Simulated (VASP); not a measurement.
# CaCoS3 (Pm-3m) in VASP: single point with PBE

Aim: the single point of CaCoS3 with PBE.

Everything below comes from runs of VASP 6.6.1. Logs are shortened: lines on timing, memory, paths and dates and some standing lists are left out, and cuts for length are marked.

### 1 The cell of the first run

It takes space group Pm-3m (No. 221, cubic). The conventional cell has a = 4.541 Å, b = 4.541 Å, c = 4.541 Å, α = 90.00°, β = 90.00°, γ = 90.00°. Ca (site symmetry m-3m) has 12 S at 3.21 Å and 8 Co at 3.93 Å within 4.2 Å. Within 3.0 Å of Co (site symmetry m-3m) lie 6 S at 2.27 Å. Within 3.0 Å of S (site symmetry 4/mmm) lie 2 Co at 2.27 Å.

### 2 Single point, PBE, collinear spin, ferromagnetic start

Contents of POSCAR:

```
CaCoS3
1.0
    4.5413378425      0.0000000000      0.0000000000
    0.0000000000      4.5413378425      0.0000000000
    0.0000000000      0.0000000000      4.5413378425
Ca Co S
1 1 3
Direct
    0.0000000000      0.0000000000      0.0000000000
    0.5000000000      0.5000000000      0.5000000000
    0.5000000000      0.0000000000      0.5000000000
    0.5000000000      0.5000000000      0.0000000000
    0.0000000000      0.5000000000      0.5000000000
```

Contents of INCAR.step1:

```
ALGO     = Normal         # electronic algorithm
EDIFF    = 1E-6           # SCF threshold, eV
ENCUT    = 520            # plane-wave cutoff, eV
GGA      = PE             # functional
ISIF     = 2              # what is computed and relaxed
ISMEAR   = 0              # smearing method
ISPIN    = 2              # spin polarisation
LASPH    = T              # aspherical terms in the spheres
LCHARG   = T              # write CHGCAR
LMAXMIX  = 4              # l up to which the mixer works
LREAL    = F              # projectors in reciprocal space
LWAVE    = F              # write WAVECAR
MAGMOM   = 0 1.02 0.12 0.12 0.12 # initial moments
NBANDS   = 30             # bands
NELM     = 150            # most SCF steps
PREC     = Accurate       # precision mode
SIGMA    = 0.1            # smearing width, eV
```

Contents of KPOINTS.step1:

```
k-points
0
Gamma
  8 8 8
```

Contents of INCAR.step2:

```
ALGO     = Normal         # electronic algorithm
EDIFF    = 1E-6           # SCF threshold, eV
ENCUT    = 520            # plane-wave cutoff, eV
GGA      = PE             # functional
ICHARG   = 11             # starting density
ISIF     = 2              # what is computed and relaxed
ISMEAR   = -5             # smearing method
ISPIN    = 2              # spin polarisation
LASPH    = T              # aspherical terms in the spheres
LCHARG   = F              # write CHGCAR
LMAXMIX  = 4              # l up to which the mixer works
LORBIT   = 10             # projections on sites
LREAL    = F              # projectors in reciprocal space
LWAVE    = F              # write WAVECAR
MAGMOM   = 0 1.02 0.12 0.12 0.12 # initial moments
NEDOS    = 2001           # points of the DOS
NELM     = 150            # most SCF steps
PREC     = Accurate       # precision mode
SIGMA    = 0.1            # smearing width, eV
```

Contents of KPOINTS.step2:

```
k-points
0
Gamma
  12 12 12
```

Potentials or basis: VASP PAW PBE potentials, release 64 (Ca_sv, Co, S).

Started as:

```
$ cat potpaw_PBE.64/Ca_sv/POTCAR potpaw_PBE.64/Co/POTCAR potpaw_PBE.64/S/POTCAR > POTCAR
$ cp INCAR.step1 INCAR
$ cp KPOINTS.step1 KPOINTS
$ mpirun -np 1 vasp_std > vasp.out
$ cp INCAR.step2 INCAR
$ cp KPOINTS.step2 KPOINTS
$ mpirun -np 1 vasp_std > vasp.out
```

OUTCAR:

```text
EDIFF = 1E-6
   ENCUT = 520
   GGA = PE
   ICHARG = 11
   ISIF = 2
   ISMEAR = -5
   ISPIN = 2
   LASPH = T
   LORBIT = 10
   LREAL = F
   NELM = 150
   PREC = Accurate

 ion  position               nearest neighbor table
   1  0.000  0.000  0.000-
   2  0.500  0.500  0.500-   3 2.27   4 2.27   5 2.27   4 2.27   3 2.27   5 2.27
   3  0.500  0.000  0.500-   2 2.27   2 2.27
   4  0.500  0.500  0.000-   2 2.27   2 2.27
   5  0.000  0.500  0.500-   2 2.27   2 2.27

  LATTYP: Found a simple cubic cell.
 ALAT       =     4.5413378425

  Lattice vectors:

 A1 = (   4.5413378425,   0.0000000000,   0.0000000000)
 A2 = (   0.0000000000,   4.5413378425,   0.0000000000)
 A3 = (   0.0000000000,   0.0000000000,   4.5413378425)

Analysis of symmetry for initial positions (statically):
=====================================================================
 Subroutine PRICEL returns:
 Original cell was already a primitive cell.

 Routine SETGRP: Setting up the symmetry group for a
 simple cubic supercell.

 Subroutine GETGRP returns: Found 48 space group operations
 (whereof 48 operations were pure point group operations)
 out of a pool of 48 trial point group operations.

The static configuration has the point symmetry O_h .

Analysis of symmetry for dynamics (positions and initial velocities):
=====================================================================
 Subroutine PRICEL returns:
 Original cell was already a primitive cell.

 Routine SETGRP: Setting up the symmetry group for a
 simple cubic supercell.

 Subroutine GETGRP returns: Found 48 space group operations
 (whereof 48 operations were pure point group operations)
 out of a pool of 48 trial point group operations.

The dynamic configuration has the point symmetry O_h .

Analysis of structural, dynamic, and magnetic symmetry:
=====================================================================
 Subroutine PRICEL returns:
 Original cell was already a primitive cell.

 Routine SETGRP: Setting up the symmetry group for a
 simple cubic supercell.

 Subroutine GETGRP returns: Found 48 space group operations
 (whereof 48 operations were pure point group operations)
 out of a pool of 48 trial point group operations.

The overall configuration has the point symmetry O_h .

 Subroutine INISYM returns: Found 48 space group operations
 (whereof 48 operations are pure point group operations),
 and found     1 'primitive' translations

----------------------------------------------------------------------------------------

                                     Primitive cell

  volume of cell :      93.6594

  direct lattice vectors                    reciprocal lattice vectors
     4.541337842  0.000000000  0.000000000     0.220199429  0.000000000  0.000000000
     0.000000000  4.541337842  0.000000000     0.000000000  0.220199429  0.000000000
     0.000000000  0.000000000  4.541337842     0.000000000  0.000000000  0.220199429

  length of vectors
     4.541337842  4.541337842  4.541337842     0.220199429  0.220199429  0.220199429

  position of ions in fractional coordinates (direct lattice)
     0.000000000  0.000000000  0.000000000
     0.500000000  0.500000000  0.500000000
     0.500000000  0.000000000  0.500000000
     0.500000000  0.500000000  0.000000000
     0.000000000  0.500000000  0.500000000

  ion indices of the primitive-cell ions
   primitive index   ion index
                 1           1
                 2           2
                 3           3
                 4           4
                 5           5

----------------------------------------------------------------------------------------

 KPOINTS: k-points

Automatic generation of k-mesh.
 Grid dimensions read from file:
 generate k-points for:   12   12   12

 Generating k-lattice:

  Cartesian coordinates                     Fractional coordinates (reciprocal lattice)
     0.018349952  0.000000000  0.000000000     0.083333333  0.000000000  0.000000000
     0.000000000  0.018349952  0.000000000     0.000000000  0.083333333  0.000000000
     0.000000000  0.000000000  0.018349952     0.000000000  0.000000000  0.083333333

  Length of vectors
     0.018349952  0.018349952  0.018349952

  Shift w.r.t. Gamma in fractional coordinates (k-lattice)
     0.000000000  0.000000000  0.000000000

 TETIRR: Found    854 inequivalent tetrahedra from    10368

 Subroutine IBZKPT returns following result:
 ===========================================

 Found     84 irreducible k-points:

 Following reciprocal coordinates:
            Coordinates               Weight
  0.000000  0.000000  0.000000      1.000000
  0.083333  0.000000  0.000000      6.000000
  0.166667  0.000000  0.000000      6.000000
  0.250000  0.000000  0.000000      6.000000
  0.333333  0.000000  0.000000      6.000000
  0.416667  0.000000  0.000000      6.000000
[... 16 lines left out ...]
  0.333333  0.333333  0.000000     12.000000
  0.416667  0.333333  0.000000     24.000000
 [... further k-points ...]
   k-points           NKPTS =     84   k-points in BZ     NKDIM =     84   number of bands    NBANDS=     23
   number of dos      NEDOS =   2001   number of ions     NIONS =      5
   total plane-waves  NPLWV =  46656
   dimension x,y,z NGX =    36 NGY =   36 NGZ =   36
   dimension x,y,z NGXF=    72 NGYF=   72 NGZF=   72
   ions per type =               1   1   3
   NGX,Y,Z   is equivalent  to a cutoff of  13.18, 13.18, 13.18 a.u.
   NGXF,Y,Z  is equivalent  to a cutoff of  26.36, 26.36, 26.36 a.u.
 SYSTEM =  unknown system
   PREC   = accura    normal or accurate (medium, high low for compatibility)
   ISTART =      0    job   : 0-new  1-cont  2-samecut
   ICHARG =     11    charge: 1-file 2-atom 10-const
   ISPIN  =      2    spin polarized calculation?
   LNONCOLLINEAR =      F non collinear calculations
   LSORBIT =      F    spin-orbit coupling
   LASPH  =      T    aspherical Exc in radial PAW
   ENCUT  =  520.0 eV  38.22 Ry    6.18 a.u.   8.44  8.44  8.44*2*pi/ulx,y,z
   NELM   =    150;   NELMIN=  2; NELMDL=  0     # of ELM steps
   EDIFF  = 0.1E-05   stopping-criterion for ELM
   LREAL  =      F    real-space projection
   EDIFFG = 0.1E-04   stopping-criterion for IOM
   NSW    =      0    number of steps for IOM
   IBRION =     -1    ionic relax: 0-MD 1-quasi-New 2-CG
   NFREE  =      0    steps in history (QN), initial steepest desc. (CG)
   ISIF   =      2    stress and relaxation
   ISYM   =      2    0-nonsym 1-usesym 2-fastsym
   POTIM  = 0.5000    time-step for ionic-motion
   TEBEG  =    0.0;   TEEND  =   0.0 temperature during run
   PSTRESS=    0.0 pullay stress
   NELECT =      37.0000    total number of electrons
   NUPDOWN=      -1.0000    fix difference up-down
   EMIN   =  10.00;   EMAX   =-10.00  energy-range for DOS
   EFERMI =   0.00;   METHOD = LEGACY
   ISMEAR =    -5;   SIGMA  =   0.10  broadening in eV -4-tet -1-fermi 0-gaus
   EFERMI_NEDOS =   21; number of points for ismear=-14 and -15
   IALGO  =     38    algorithm
   IMIX   =      4    mixing-type and parameters
     AMIX     =   0.40;   BMIX     =  1.00
     AMIX_MAG =   1.60;   BMIX_MAG =  1.00
  volume/ion in A,a.u.               =      18.73       126.41
  Fermi-wavevector in a.u.,A,eV,Ry     =   1.201227  2.269989 19.632462  1.442945
  Thomas-Fermi vector in A             =   2.337041
   LORBIT       =     10    0 simple, 1 ext, 2 COOP (PROOUT), +10 PAW based schemes
   GGA     = PE    functional components
   LHFCALC =     F    Hartree Fock is set to
   AEXX    =    0.0000 exact exchange contribution
   IVDW    =     0    specifies the selected vdW correction
   LEPSILON=     F    determine dielectric tensor
   LRPA    =     F    only Hartree local field effects (RPA)
 spin polarized calculation
 Fermi weights with tetrahedron method with Bloechl corrections
  energy-cutoff  :      520.00
  volume of cell :       93.66
 maximum number of plane-waves:      2560
 NGX is ok and might be reduce to    36

 number of electron      36.9999993 magnetization       1.3787415

 Free energy of the ion-electron system (eV)
  ---------------------------------------------------
  ext. energy  EPLUGINS =         0.00000000
  ---------------------------------------------------
  free energy    TOTEN  =       -24.15941452 eV

  energy without entropy =      -24.15941452  energy(sigma->0) =      -24.15941452

 E-fermi :   5.2406     XC(G=0): -10.1751

 val. band max:        5.2628439343   @ k =   0.4167   0.4167   0.0833
 cond. band min:       5.2158582736   @ k =   0.1667   0.0833   0.0000
 fundamental gap:     -0.0469856607
 Fermi energy:         5.2405989099

 spin component 1

 k-point     1 :       0.0000    0.0000    0.0000
  band No.  band energies     occupation
      1     -35.7144      1.00000
      2     -16.6831      1.00000
      3     -16.6831      1.00000
      4     -16.6831      1.00000
      5      -8.8975      1.00000
      6      -6.4616      1.00000
[... 613 lines left out ...]
     22       9.2544      0.00000
     23       9.7476      0.00000

 [... further k-points ...]

 spin component 2

 k-point     1 :       0.0000    0.0000    0.0000
  band No.  band energies     occupation
      1     -35.7086      1.00000
      2     -16.6771      1.00000
      3     -16.6771      1.00000
      4     -16.6771      1.00000
      5      -8.7691      1.00000
      6      -6.2975      1.00000
[... 613 lines left out ...]
     22       9.2976      0.00000
     23       9.8094      0.00000

 [... further k-points ...]
[... 5 lines left out ...]
  --------------------------------------------------------------------------------------
  -------------------------------------------------------------------------------------
  Total       -0.8579893     -0.8579893     -0.8579893     -0.0000000      0.0000000     -0.0000000
  in kB      -14.6771260    -14.6771260    -14.6771260     -0.0000000      0.0000000     -0.0000000
  external PRESSURE =     -14.6771260 kB  Pullay stress =       0.0000000 kB

 VOLUME and BASIS-vectors are now :
 -----------------------------------------------------------------------------
  energy-cutoff  :      520.00
  volume of cell :       93.66
      direct lattice vectors                 reciprocal lattice vectors
     4.541337842  0.000000000  0.000000000     0.220199429  0.000000000  0.000000000
     0.000000000  4.541337842  0.000000000     0.000000000  0.220199429  0.000000000
     0.000000000  0.000000000  4.541337842     0.000000000  0.000000000  0.220199429

 POSITION                                       TOTAL-FORCE (eV/Angst)
 -----------------------------------------------------------------------------------
      0.00000      0.00000      0.00000         0.000000      0.000000      0.000000
      2.27067      2.27067      2.27067         0.000000      0.000000      0.000000
      2.27067      0.00000      2.27067         0.000000      0.000000      0.000000
      2.27067      2.27067      0.00000         0.000000      0.000000      0.000000
      0.00000      2.27067      2.27067         0.000000      0.000000      0.000000
 -----------------------------------------------------------------------------------
    total drift:                                0.000000      0.000000      0.000000

  FREE ENERGIE OF THE ION-ELECTRON SYSTEM (eV)
  ---------------------------------------------------
  free  energy   TOTEN  =       -24.1594145220 eV

  energy  without entropy=      -24.1594145220  energy(sigma->0) =      -24.15941452

 total charge

# of ion       s       p       d       tot
------------------------------------------
    1        2.013   5.830   0.186   8.029
    2        0.398   0.501   7.370   8.269
    3        1.363   2.319   0.000   3.683
    4        1.363   2.319   0.000   3.683
    5        1.363   2.319   0.000   3.683
--------------------------------------------------
tot          6.501  13.289   7.557  27.346

 magnetization (x)

# of ion       s       p       d       tot
------------------------------------------
    1       -0.000   0.001   0.009   0.010
    2        0.007   0.006   0.948   0.961
    3        0.005   0.121   0.000   0.127
    4        0.005   0.121   0.000   0.127
    5        0.005   0.121   0.000   0.127
--------------------------------------------------
tot          0.022   0.372   0.956   1.350
```

Wall time 2.8 min (1 thread of Intel Xeon 6975P-C (Granite Rapids), shared host); peak memory 0.45 GiB.

Results:

| Property | Result |
| --- | --- |
| Net moment | 1.38 μB per cell |
| Site moments | Ca +0.01; Co +0.96; S +0.13 μB |
| Valence electrons inside the program's atomic spheres | Ca 8.03; Co 8.27; S 3.68 |

Levels at points of the mesh, in eV from the Fermi level:
Spin up:
```tsv
k point	band 17	band 18	band 19	band 20	band 21	band 22
(0.00, 0.00, 0.00)	-1.24	-1.24	-0.24	-0.24	-0.24	1.97
(0.50, 0.00, 0.00)	-0.74	-0.74	-0.45	-0.45	0.22	3.72
(0.50, 0.50, 0.00)	-0.71	-0.58	-0.58	0.27	3.21	4.03
(0.50, 0.50, 0.50)	0.44	0.44	0.44	2.70	3.26	3.26
```
Spin down:
| k point | band 14 | band 15 | band 16 | band 17 | band 18 | band 19 | band 20 | band 21 | band 22 | band 23 |
| --- | --- | --- | --- | --- | --- | --- | --- | --- | --- | --- |
| (0.00, 0.00, 0.00) | -1.03 | -1.03 | -1.03 | -0.67 | -0.67 | -0.11 | -0.11 | -0.11 | 2.06 | 2.94 |
| (0.50, 0.00, 0.00) | -2.10 | -1.30 | -0.62 | -0.59 | -0.59 | 0.28 | 0.28 | 0.71 | 3.76 | 4.05 |
| (0.50, 0.50, 0.00) | -2.11 | -2.11 | -0.14 | -0.11 | 0.16 | 0.16 | 0.49 | 3.61 | 4.06 | 4.32 |
| (0.50, 0.50, 0.50) | 0.00 | 0.00 | 0.00 | 0.68 | 0.68 | 0.68 | 2.78 | 3.66 | 3.66 | 4.07 |

Caveat: a cell with one magnetic atom can't hold antiferromagnetic order, which such compounds often take.
